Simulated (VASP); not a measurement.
A run of VASP 6.6.1 is set up as follows.

Contents of INCAR:

```
SYSTEM = CaGe3N
PREC = Accurate ; ENCUT = 520
EDIFF = 1E-6 ; ISMEAR = 0
SIGMA = 0.1 ; LREAL = .False.
LASPH = .True. ; NELM = 100
ALGO = Normal ; ISIF = 2
LWAVE = .False. ; LCHARG = .False.
GGA = PE ; NBANDS = 36
```

The input KPOINTS:

```
Automatic mesh
0
Gamma
  8 10 8
  0 0 0
```

POSCAR

```
CaGe3N
1.0
    4.9968960339      0.0000000000     -0.0149177388
    0.0000000000      3.8382799987      0.0000000000
   -0.8550449171      0.0000000000      5.2499717543
Ca Ge N
1 3 1
Direct
    0.5949795393      0.5000000000      0.5045092630
    0.0958550198      0.0000000000      0.3102528062
    0.1441361161      0.5000000000      0.9282760492
    0.5154464732      0.0000000000      0.9631030534
    0.7218848316      0.0000000000      0.2938587783
```

Potentials or basis: VASP PAW PBE potentials, release 64 (Ca_sv, Ge_d, N).

Launch:

```sh
$ cat potpaw_PBE.64/Ca_sv/POTCAR potpaw_PBE.64/Ge_d/POTCAR potpaw_PBE.64/N/POTCAR > POTCAR
$ mpirun -np 1 vasp_std > vasp.out
```

(1) What does it give for the band gap on the k mesh?

(2) What does it give for the pressure?

(3) Estimate the largest force.

Answers

(1) zero (an odd number of electrons rules out a gap without spin polarisation).

(2) 0.0 GPa.

(3) 0.057 eV/Å.

Caveat: an odd number of electrons without spin polarisation forces a metal; a magnetic or distorted state may lie lower.

Cost: the PBE single point behind this (5 atoms in its input) took 13 min of wall time on one MPI rank of Intel Xeon Platinum 8259CL (Skylake/Cascade Lake). The host was shared with other jobs, which can slow a run.
